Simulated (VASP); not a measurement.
A run of VASP 6.6.1 is set up as follows.

Contents of INCAR:

```
SYSTEM = ZnCd3Se2S2
  PREC = Accurate
  ENCUT = 500
  EDIFF = 1E-6
  ISMEAR = 0
  SIGMA = 0.15
  LREAL = .FALSE.
  LASPH = .TRUE.
  NELM = 120
  ALGO = Normal
  ISIF = 2
  LWAVE = .FALSE.
  LCHARG = .FALSE.
  GGA = PE
  NBANDS = 46
  GGA_COMPAT = .FALSE.
```

File KPOINTS:

```
regular mesh
0
G
  3 3 1
  0 0 0
```

File POSCAR:

```
ZnCd3Se2S2
1.0
    4.2214202353      0.0000000000      0.0000000000
    0.0000000000      4.2214202353      0.0000000000
    0.0000000000      0.0000000000     11.7768112612
Zn Cd Se S
1 3 2 2
Direct
    0.0000000000      0.0000000000      0.0000000000
    0.5000000000      0.5000000000      0.7748284354
    0.5000000000      0.5000000000      0.2251715646
    0.0000000000      0.0000000000      0.5000000000
    0.5000000000      0.0000000000      0.6374526425
    0.0000000000      0.5000000000      0.3625473575
    0.0000000000      0.5000000000      0.8999497889
    0.5000000000      0.0000000000      0.1000502111
```

Potentials or basis: VASP PAW PBE potentials, release 64 (Zn, Cd, Se, S).

Command:

```bash
$ cat potpaw_PBE.64/Zn/POTCAR potpaw_PBE.64/Cd/POTCAR potpaw_PBE.64/Se/POTCAR potpaw_PBE.64/S/POTCAR > POTCAR
$ mpirun -np 1 vasp_std > vasp.out
```

**Question.** Predict the pressure.

**Answer.** 0.3 GPa.

**Question.** Estimate the band gap on the k mesh.

**Answer.** 0.79 eV.

Stress tensor (GPa, compression positive):
```
0.32 0.00 0.00
0.00 0.32 0.00
0.00 0.00 0.17
```

Caveat: the k points lie up to 0.53 Å⁻¹ apart; semilocal functionals underestimate gaps, and a narrow one can read as zero.

Cost: the PBE single point behind this (8 atoms in its input) needed 36 s on one MPI rank of Intel Xeon 8481C. The host was shared with other jobs, which can slow a run.
